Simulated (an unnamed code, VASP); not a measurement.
# One calculation of P, two programs

Contents of POSCAR:

```
P
1.0
    3.4479141060      0.0000000000      0.0000000000
    0.0000000000     36.5998825395      0.0000000000
    0.0000000000      0.0000000000      4.6320847100
P
4
Direct
    0.0000000000      0.9702614300      0.5921507200
    0.0000000000      0.0297385700      0.4078492800
    0.5000000000      0.0297385700      0.0921507200
    0.5000000000      0.9702614300      0.9078492800
```

Contents of INCAR.step1:

```
SYSTEM = P
PREC = Accurate ; ENCUT = 520
ISMEAR = 0 ; SIGMA = 0.05
LREAL = .False. ; LASPH = .True.
NELM = 80 ; NBANDS = 18
GGA = PE ; ALGO = Normal
EDIFF = 1E-4 ; LWAVE = .True.
LCHARG = .False.
```

The input INCAR.step2:

```
SYSTEM = P
PREC = Accurate ; ENCUT = 520
EDIFF = 1E-6 ; ISMEAR = 0
SIGMA = 0.05 ; LREAL = .False.
LASPH = .True. ; NELM = 80
ALGO = Normal ; ISIF = 2
LWAVE = .False. ; LCHARG = .True.
METAGGA = R2SCAN ; LMIXTAU = .True.
LELF = .True. ; LVHAR = .True.
NBANDS = 18 ; ISTART = 1
```

Contents of KPOINTS:

```
Automatic mesh
0
Gamma
  8 1 6
  0 0 0
```

Input for the unnamed code:

```yaml
crystal:
  lattice:
    - [3.447914106, 0.0, 0.0]
    - [0.0, 36.5998825395, 0.0]
    - [0.0, 0.0, 4.63208471]
  atoms:
    - { symbol: P, position: [0.0, 0.97026143, 0.59215072] }
    - { symbol: P, position: [0.0, 0.02973857, 0.40784928] }
    - { symbol: P, position: [0.5, 0.02973857, 0.09215072] }
    - { symbol: P, position: [0.5, 0.97026143, 0.90784928] }
basis:
  ecutwfc: 500
kpoints:
  mp_grid: { grid: [8, 1, 6] }
hamiltonian:
  xc: r2scan
scf:
  occupations: { method: gaussian, width: 0.05 }
output:
  forces: true
  stress: true
  eigenvalues: true
```

Change from the starting cell: strain +0.050 along x and y, +0.000 along z, atoms carried along.

Alike in both runs: task single point; functional r2SCAN; k mesh 8 × 1 × 6; occupations gaussian, width 0.05 eV; no spin polarisation.

```csv
,VASP,unnamed code
version,VASP 6.6.1,unnamed code
potentials or method,"VASP PAW PBE potentials, release 64 (P)","scalar-relativistic, plane waves, PAW"
plane-wave cutoff (eV),520,500
valence electrons in the cell,20,20
```

The unnamed code gave:

```
gap on the k mesh at the Fermi level (eV) : 0.90
least direct gap on the mesh (eV)         : 0.90
rms of the force components (eV/Å)        : 0.393
```

**Question.** Which values does VASP return?

**Answer.** gap on the k mesh at the Fermi level (eV): 0.92; least direct gap on the mesh (eV): 0.92; rms of the force components (eV/Å): 0.415.

VASP's potentials were made for PBE, not for r2SCAN. Atom by atom the forces differ by 0.044 eV/Å (rms over components). The functional is the same, so the differences come from potentials, cutoffs and numerics.

Cost of the runs:

- unnamed code: 76 s of wall time on 1 thread of an Intel Xeon at 2.5 GHz (Skylake/Cascade Lake), started by `dft run input.yaml --threads 1 --pin off --max-ram 2560MiB --backend cpu --events-out ev --progress --plain --runs-dir out`.

Each time is that of a single run on a shared host, so it is rough. A time includes anything else that the run computed. The unnamed code was a development build. These times show the scale of the cost.
